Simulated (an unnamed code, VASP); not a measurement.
# Os3N: VASP beside the unnamed code

```
CELL_PARAMETERS angstrom
6.78766 0.00000 0.00000
-3.39383 5.87828 0.00000
0.00000 0.00000 2.68672
ATOMIC_POSITIONS crystal
Os 0.81027 0.62054 0.25000
Os 0.18973 0.81027 0.75000
Os 0.37946 0.18973 0.25000
Os 0.18973 0.37946 0.75000
Os 0.81027 0.18973 0.25000
Os 0.62054 0.81027 0.75000
N 0.33333 0.66667 0.25000
N 0.66667 0.33333 0.75000
```

Alike in both runs: task relaxation of cell and atoms; functional PBE; k mesh 3 × 3 × 6; occupations gaussian, width 0.1 eV; no spin polarisation.

```csv
,VASP,unnamed code
version,VASP 6.6.1,unnamed code
potentials or method,"VASP PAW PBE potentials, release 64 (Os, N)","scalar-relativistic, plane waves, PAW"
plane-wave cutoff (eV),600,420
valence electrons in the cell,58,106
```

|  | VASP | unnamed code | unnamed code less VASP |
| --- | --- | --- | --- |
| gap on the k mesh at the Fermi level, each at its own relaxed structure (eV) | none | none | - |
| relaxed volume (Å³/atom) | 13.44 | 13.41 | -0.022 |
| relaxed length of the cell vector where the two differ most in proportion (Å) | 6.798 | 6.793 | -0.0050 |

A gap of «none» marks a metal or a gap that the smearing closes. VASP's potentials hold 58 valence electrons a cell and the unnamed code's 106, so a difference there can come from the potentials and not from the codes.

The k mesh is coarse, so the values compare programs but aren't converged. Neither program's run includes spin-orbit coupling.

Time and hardware:

- unnamed code: 22 s of wall time on 1 thread of an Arm Neoverse V2, started by `dft run input.yaml --threads 1 --pin off --max-ram 2560MiB --backend cpu --events-out ev --progress --plain --runs-dir out`.

Each run was timed once on a shared host, so it is rough. The unnamed code's time covers its whole relaxation, of 5 steps. The unnamed code was a development build. These times show the scale of the cost.
